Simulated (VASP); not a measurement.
# SnO in VASP: single point with PBE+D3(BJ)

Aim: the single point of SnO with PBE+D3(BJ).

Everything below comes from runs of VASP 6.6.1. Logs are shortened: lines on timing, memory, paths and dates and some standing lists are left out, and cuts for length are marked.

## 1. The cell of the first run

The cell holds a slab with vacuum, 8 atoms: a = 3.940 Å, b = 3.376 Å, c = 22.827 Å, α = 90.00°, β = 90.00°, γ = 90.00°.

## 2. Single point, PBE+D3(BJ) (layers slid over each other)

INCAR

```
SYSTEM = SnO
PREC = Accurate
ENCUT = 520
EDIFF = 1E-6
ISMEAR = 0
SIGMA = 0.05
LREAL = .False.
LASPH = .True.
NELM = 120
ALGO = Normal
ISIF = 2
LWAVE = .False.
LCHARG = .False.
LDIPOL = .True.
IDIPOL = 3
DIPOL = 0.5 0.5 0.406
GGA = PE
IVDW = 12
NBANDS = 50
GGA_COMPAT = .False.
NELMDL = -8
```

KPOINTS

```
regular mesh
0
Gamma
  7 8 1
  0 0 0
```

POSCAR

```
SnO
1.0
    3.9397224397      0.0000000000      0.0000000000
    0.0000000000      3.3762906050      0.0000000000
    0.0000000000      0.0000000000     22.8268132960
Sn O
4 4
Direct
    0.1289478484      0.2500000000      0.3138154483
    0.6289478484      0.7500000000      0.1971365841
    0.1289478484      0.2500000000      0.6144884577
    0.6289478484      0.7500000000      0.4978095935
    0.4310521516      0.7500000000      0.2846288212
   -0.0689478484      0.2500000000      0.2263232112
    0.4310521516      0.7500000000      0.5853018306
   -0.0689478484      0.2500000000      0.5269962206
```

Potentials or basis: VASP PAW PBE potentials, release 64 (Sn_d, O).

Launch:

```console
cat potpaw_PBE.64/Sn_d/POTCAR potpaw_PBE.64/O/POTCAR > POTCAR
mpirun -np 1 vasp_std > vasp.out
```

OUTCAR:

```text
SYSTEM = SnO
   PREC = Accurate
   ENCUT = 520
   EDIFF = 1E-6
   ISMEAR = 0
   LREAL = .False.
   LASPH = .True.
   NELM = 120
   ISIF = 2
   GGA = PE
   IVDW = 12
   NELMDL = -8
 IVDW          = 12

 ion  position               nearest neighbor table
   1  0.129  0.250  0.314-   6 2.14   5 2.17   5 2.17   2 3.72   2 3.72   2 3.72   2 3.72
   2  0.629  0.750  0.197-   5 2.14   6 2.17   6 2.17   1 3.72   1 3.72   1 3.72   1 3.72
   3  0.129  0.250  0.614-   8 2.14   7 2.17   7 2.17   4 3.72   4 3.72   4 3.72   4 3.72
   4  0.629  0.750  0.498-   7 2.14   8 2.17   8 2.17   3 3.72   3 3.72   3 3.72   3 3.72
   5  0.431  0.750  0.285-   2 2.14   1 2.17   1 2.17
   6  0.931  0.250  0.226-   1 2.14   2 2.17   2 2.17
   7  0.431  0.750  0.585-   4 2.14   3 2.17   3 2.17
   8  0.931  0.250  0.527-   3 2.14   4 2.17   4 2.17

  LATTYP: Found a simple orthorhombic cell.
 ALAT       =     3.3762906050
 B/A-ratio  =     1.1668789511
 C/A-ratio  =     6.7609148520

  Lattice vectors:

 A1 = (   0.0000000000,  -3.3762906050,   0.0000000000)
 A2 = (   3.9397224397,   0.0000000000,   0.0000000000)
 A3 = (   0.0000000000,   0.0000000000,  22.8268132960)

Analysis of symmetry for initial positions (statically):
=====================================================================
 Subroutine PRICEL returns:
 Original cell was already a primitive cell.

 Routine SETGRP: Setting up the symmetry group for a
 simple orthorhombic supercell.

 Subroutine GETGRP returns: Found  4 space group operations
 (whereof  1 operations were pure point group operations)
 out of a pool of  8 trial point group operations.

The static configuration has the point symmetry C_1 .
 The point group associated with its full space group is C_2v.

Analysis of symmetry for dynamics (positions and initial velocities):
=====================================================================
 Subroutine PRICEL returns:
 Original cell was already a primitive cell.

 Routine SETGRP: Setting up the symmetry group for a
 simple orthorhombic supercell.

 Subroutine GETGRP returns: Found  4 space group operations
 (whereof  1 operations were pure point group operations)
 out of a pool of  8 trial point group operations.

The dynamic configuration has the point symmetry C_1 .
 The point group associated with its full space group is C_2v.

 Subroutine INISYM returns: Found  4 space group operations
 (whereof  1 operations are pure point group operations),
 and found     1 'primitive' translations

----------------------------------------------------------------------------------------

                                     Primitive cell

  volume of cell :     303.6342

  direct lattice vectors                    reciprocal lattice vectors
     3.939722440  0.000000000  0.000000000     0.253824988  0.000000000  0.000000000
     0.000000000  3.376290605  0.000000000     0.000000000  0.296183035  0.000000000
     0.000000000  0.000000000 22.826813296     0.000000000  0.000000000  0.043808130

  length of vectors
     3.939722440  3.376290605 22.826813296     0.253824988  0.296183035  0.043808130

  position of ions in fractional coordinates (direct lattice)
     0.128947848  0.250000000  0.313815448
     0.628947848  0.750000000  0.197136584
     0.128947848  0.250000000  0.614488458
     0.628947848  0.750000000  0.497809594
     0.431052152  0.750000000  0.284628821
     0.931052152  0.250000000  0.226323211
     0.431052152  0.750000000  0.585301831
     0.931052152  0.250000000  0.526996221

  ion indices of the primitive-cell ions
   primitive index   ion index
                 1           1
                 2           2
                 3           3
                 4           4
                 5           5
                 6           6
                 7           7
                 8           8

----------------------------------------------------------------------------------------

 KPOINTS: regular mesh

Automatic generation of k-mesh.
 Grid dimensions read from file:
 generate k-points for:    7    8    1

 Generating k-lattice:

  Cartesian coordinates                     Fractional coordinates (reciprocal lattice)
     0.036260713  0.000000000  0.000000000     0.142857143  0.000000000  0.000000000
     0.000000000  0.037022879  0.000000000     0.000000000  0.125000000  0.000000000
     0.000000000  0.000000000  0.043808130     0.000000000  0.000000000  1.000000000

  Length of vectors
     0.036260713  0.037022879  0.043808130

  Shift w.r.t. Gamma in fractional coordinates (k-lattice)
     0.000000000  0.000000000  0.000000000

 Subroutine IBZKPT returns following result:
 ===========================================

 Found     20 irreducible k-points:

 Following reciprocal coordinates:
            Coordinates               Weight
  0.000000  0.000000  0.000000      1.000000
  0.142857  0.000000  0.000000      2.000000
  0.285714  0.000000  0.000000      2.000000
  0.428571  0.000000  0.000000      2.000000
  0.000000  0.125000  0.000000      2.000000
  0.142857  0.125000  0.000000      4.000000
[... 12 lines left out ...]
  0.285714  0.500000  0.000000      2.000000
  0.428571  0.500000  0.000000      2.000000
   k-points           NKPTS =     20   k-points in BZ     NKDIM =     20   number of bands    NBANDS=     50
   number of dos      NEDOS =    301   number of ions     NIONS =      8
   total plane-waves  NPLWV = 151200
   dimension x,y,z NGX =    30 NGY =   28 NGZ =  180
   dimension x,y,z NGXF=    60 NGYF=   56 NGZF=  360
   ions per type =               4   4
   NGX,Y,Z   is equivalent  to a cutoff of  12.66, 13.79, 13.11 a.u.
   NGXF,Y,Z  is equivalent  to a cutoff of  25.32, 27.57, 26.22 a.u.
 SYSTEM =  SnO
   PREC   = accura    normal or accurate (medium, high low for compatibility)
   ISTART =      0    job   : 0-new  1-cont  2-samecut
   ICHARG =      2    charge: 1-file 2-atom 10-const
   ISPIN  =      1    spin polarized calculation?
   LNONCOLLINEAR =      F non collinear calculations
   LSORBIT =      F    spin-orbit coupling
   LASPH  =      T    aspherical Exc in radial PAW
   ENCUT  =  520.0 eV  38.22 Ry    6.18 a.u.   7.33  6.28 42.44*2*pi/ulx,y,z
   NELM   =    120;   NELMIN=  2; NELMDL= -8     # of ELM steps
   EDIFF  = 0.1E-05   stopping-criterion for ELM
   LREAL  =      F    real-space projection
   EDIFFG = 0.1E-04   stopping-criterion for IOM
   NSW    =      0    number of steps for IOM
   IBRION =     -1    ionic relax: 0-MD 1-quasi-New 2-CG
   NFREE  =      0    steps in history (QN), initial steepest desc. (CG)
   ISIF   =      2    stress and relaxation
   ISYM   =      2    0-nonsym 1-usesym 2-fastsym
   POTIM  = 0.5000    time-step for ionic-motion
   TEBEG  =    0.0;   TEEND  =   0.0 temperature during run
   PSTRESS=    0.0 pullay stress
   NELECT =      80.0000    total number of electrons
   NUPDOWN=      -1.0000    fix difference up-down
   EMIN   =  10.00;   EMAX   =-10.00  energy-range for DOS
   EFERMI =   0.00;   METHOD = LEGACY
   ISMEAR =     0;   SIGMA  =   0.05  broadening in eV -4-tet -1-fermi 0-gaus
   EFERMI_NEDOS =   21; number of points for ismear=-14 and -15
   IALGO  =     38    algorithm
   IMIX   =      4    mixing-type and parameters
     AMIX     =   0.40;   BMIX     =  1.00
     AMIX_MAG =   1.60;   BMIX_MAG =  1.00
  volume/ion in A,a.u.               =      37.95       256.13
  Fermi-wavevector in a.u.,A,eV,Ry     =   1.049513  1.983292 14.986518  1.101478
  Thomas-Fermi vector in A             =   2.184479
   LORBIT       =      0    0 simple, 1 ext, 2 COOP (PROOUT), +10 PAW based schemes
   GGA     = PE    functional components
   LHFCALC =     F    Hartree Fock is set to
   AEXX    =    0.0000 exact exchange contribution
   IVDW    =    12    specifies the selected vdW correction
   LEPSILON=     F    determine dielectric tensor
   LRPA    =     F    only Hartree local field effects (RPA)
 non-spin polarized calculation
 Gauss-broadening in eV      SIGMA  =   0.05
  energy-cutoff  :      520.00
  volume of cell :      303.63
 maximum number of plane-waves:      8229
 NGX is ok and might be reduce to    30
   NGX = 15   NGY = 13   NGZ = 85

 dipolmoment           0.000000      0.000000      0.000020 electrons x Angstroem

 number of electron      80.0000014 magnetization

 dipolmoment           0.000000      0.000000     -0.000001 electrons x Angstroem

 Free energy of the ion-electron system (eV)
  ---------------------------------------------------
  ext. energy  EPLUGINS =         0.00000000
  ---------------------------------------------------
  free energy    TOTEN  =       -44.78786366 eV

  energy without entropy =      -44.78786366  energy(sigma->0) =      -44.78786366

 E-fermi :   0.0004     XC(G=0):  -5.6009

 val. band max:       -0.2549002831   @ k =   0.2857   0.3750   0.0000
 cond. band min:       2.2238605041   @ k =   0.4286   0.0000   0.0000
 fundamental gap:      2.4787607872
 Fermi energy:         0.0003655925

 k-point     1 :       0.0000    0.0000    0.0000
  band No.  band energies     occupation
      1     -20.8332      2.00000
      2     -20.8331      2.00000
      3     -20.5252      2.00000
      4     -20.5251      2.00000
      5     -20.4607      2.00000
      6     -20.4606      2.00000
[... 42 lines left out ...]
     49       5.8246      0.00000
     50       6.1842      0.00000

 k-point     2 :       0.1429    0.0000    0.0000
  band No.  band energies     occupation
      1     -20.8226      2.00000
      2     -20.8225      2.00000
      3     -20.5411      2.00000
      4     -20.5410      2.00000
      5     -20.4540      2.00000
      6     -20.4540      2.00000
[... 42 lines left out ...]
     49       5.9849      0.00000
     50       6.2798      0.00000

 k-point     3 :       0.2857    0.0000    0.0000
  band No.  band energies     occupation
      1     -20.7906      2.00000
      2     -20.7905      2.00000
      3     -20.5934      2.00000
      4     -20.5933      2.00000
      5     -20.4389      2.00000
      6     -20.4388      2.00000
[... 42 lines left out ...]
     49       6.0867      0.00000
     50       6.6329      0.00000

 k-point     4 :       0.4286    0.0000    0.0000
  band No.  band energies     occupation
      1     -20.7376      2.00000
      2     -20.7376      2.00000
      3     -20.6675      2.00000
      4     -20.6675      2.00000
      5     -20.4251      2.00000
      6     -20.4250      2.00000
[... 787 lines left out ...]
 k-point    19 :       0.2857    0.5000    0.0000
  band No.  band energies     occupation
      1     -20.8180      2.00000
      2     -20.8180      2.00000
      3     -20.8163      2.00000
      4     -20.8163      2.00000
      5     -20.4211      2.00000
      6     -20.4211      2.00000
[... 42 lines left out ...]
     49       6.8647      0.00000
     50       6.8723      0.00000

 k-point    20 :       0.4286    0.5000    0.0000
  band No.  band energies     occupation
      1     -20.8321      2.00000
      2     -20.8321      2.00000
      3     -20.8304      2.00000
      4     -20.8304      2.00000
      5     -20.4283      2.00000
      6     -20.4283      2.00000
[... 42 lines left out ...]
     49       6.6731      0.00000
     50       6.6764      0.00000

------------------------ aborting loop because EDIFF is reached ----------------------------------------

 vacuum level on the upper side and lower side of the slab       (xc-potential included)        -0.152        -0.153

 Edisp (eV)   -1.31809

 E8    (eV) :    -0.5858

  FORCE on cell =-STRESS in cart. coord.  units (eV):
  Direction    XX          YY          ZZ          XY          YZ          ZX
  --------------------------------------------------------------------------------------
  -------------------------------------------------------------------------------------
  Total      -0.00837     0.04653    -0.28671     0.00000     0.00000     0.00000
  in kB      -0.04418     0.24554    -1.51288     0.00000     0.00000     0.00000
  external pressure =       -0.44 kB  Pullay stress =        0.00 kB

 VOLUME and BASIS-vectors are now :
 -----------------------------------------------------------------------------
  energy-cutoff  :      520.00
  volume of cell :      303.63
      direct lattice vectors                 reciprocal lattice vectors
     3.939722440  0.000000000  0.000000000     0.253824988  0.000000000  0.000000000
     0.000000000  3.376290605  0.000000000     0.000000000  0.296183035  0.000000000
     0.000000000  0.000000000 22.826813296     0.000000000  0.000000000  0.043808130

 POSITION                                       TOTAL-FORCE (eV/Angst)
 -----------------------------------------------------------------------------------
      0.50802      0.84407      7.16341        -0.020640      0.000000      0.185236
      2.47788      2.53222      4.50000        -0.030723     -0.000000     -0.068993
      0.50802      0.84407     14.02681        -0.030723     -0.000000      0.068993
      2.47788      2.53222     11.36341        -0.020640      0.000000     -0.185236
      1.69823      2.53222      6.49717         0.025075      0.000000      0.009798
      3.66809      0.84407      5.16624         0.026288     -0.000000     -0.005240
      1.69823      2.53222     13.36058         0.026288      0.000000      0.005240
      3.66809      0.84407     12.02964         0.025075      0.000000     -0.009798
 -----------------------------------------------------------------------------------
    total drift:                               -0.001205      0.000000      0.000064

  FREE ENERGIE OF THE ION-ELECTRON SYSTEM (eV)
  ---------------------------------------------------
  free  energy   TOTEN  =       -46.1059535676 eV

  energy  without entropy=      -46.1059535676  energy(sigma->0) =      -46.10595357

 vacuum level on the upper side and lower side of the slab         4.983         4.983
```

It took 6.8 min on 1 thread of Oxide Virtual Turin-like, shared host; peak memory 0.5 GiB.

What came out:

- Free energy: -46.1060 eV
- Largest force: 0.186 eV/Å
- Band gap on the k mesh: 2.48 eV (least direct gap 2.77 eV)
- Dispersion energy per atom: -0.165 eV

Forces in eV/Å, atoms in the order of the input:
```
Sn  -0.021  0.000  0.185
Sn  -0.031  0.000 -0.069
Sn  -0.031  0.000  0.069
Sn  -0.021  0.000 -0.185
O    0.025  0.000  0.010
O    0.026  0.000 -0.005
O    0.026  0.000  0.005
O    0.025  0.000 -0.010
```

Levels at points of the mesh, in eV from the valence-band top:
```
           k point  band 38  band 39  band 40  band 41  band 42  band 43
(0.00, 0.00, 0.00)    -1.36    -0.44    -0.06     3.36     3.61     3.65
(0.00, 0.50, 0.00)    -0.35    -0.30    -0.30     2.56     2.56     2.69
```

Caveat: the cell differs from its parent crystal (layers slid over each other); spin-orbit coupling is left out, which moves the levels of the heavy elements.
